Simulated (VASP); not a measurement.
Set up this calculation in VASP 6.6.1, as the native input.

| Property | Result |
| --- | --- |
| Task | electric field gradients |
| Functional | PBE |
| Potentials or basis | VASP PAW PBE potentials, release 64 (Ir_sv_GW, O) |
| Cutoff | 520 eV |
| k mesh | 7 × 7 × 10 |
| Occupations | fermi-dirac, width 0.02 eV |
| Spin | collinear spin |
| Starting moments | [1.0, 1.0, 0.0, 0.0, 0.0, 0.0] μB |
| Dipole correction | no |
| Further INCAR settings | ALGO = Normal; EDIFF = 1e-08; NBANDS = 42 |

The structure of IrO2 lies in POSCAR:

```
IrO2
1.0
    4.4990000000      0.0000000000      0.0000000000
    0.0000000000      4.4990000000      0.0000000000
    0.0000000000      0.0000000000      3.1460000000
Ir O
2 4
Direct
    0.0000000000      0.0000000000      0.0000000000
    0.5000000000      0.5000000000      0.5000000000
    0.3110000000      0.3110000000      0.0000000000
    0.1890000000      0.8110000000      0.5000000000
    0.6890000000      0.6890000000      0.0000000000
    0.8110000000      0.1890000000      0.5000000000
```

The input as run:

INCAR

```
SYSTEM = IrO2
PREC = Accurate ; ENCUT = 520
EDIFF = 1E-8 ; ISMEAR = -1
SIGMA = 0.02 ; LREAL = .False.
LASPH = .True. ; NELM = 200
ALGO = Normal ; ISIF = 2
LWAVE = .False. ; LCHARG = .False.
ISPIN = 2 ; MAGMOM = 1 1 0 0 0 0
LORBIT = 11 ; LMAXMIX = 4
GGA = PE ; LEFG = .True.
NBANDS = 42 ; GGA_COMPAT = .False.
```

KPOINTS

```
regular mesh
0
Gamma
  7 7 10
  0 0 0
```

Potentials or basis: VASP PAW PBE potentials, release 64 (Ir_sv_GW, O).

Command:

```console
$ cat potpaw_PBE.64/Ir_sv_GW/POTCAR potpaw_PBE.64/O/POTCAR > POTCAR
$ mpirun -np 1 vasp_std > vasp.out
```

Results of the run:

The pressure is 6.6 GPa and the largest force is 0.637 eV/Å. The band gap on the k mesh is zero (filled and empty bands overlap) and the net moment is 0.00 μB per cell. The largest electric field gradient by atom is Ir -198.1; O -95.3 V/Å² and the valence electrons inside the program's atomic spheres are Ir 16.05; O 5.02.

Caveat: the stress differs along the axes, from 4 to 12 GPa; without QUAD_EFG the Cq values of the log hold for a quadrupole moment of 1 mb, not for the nuclei; spin-orbit coupling is left out, which moves the levels of the heavy elements.

Wall time 2.6 min on 1 thread of AMD EPYC 9R45 96-Core Processor (Zen 5), on a shared host, peak memory 0.33 GiB.
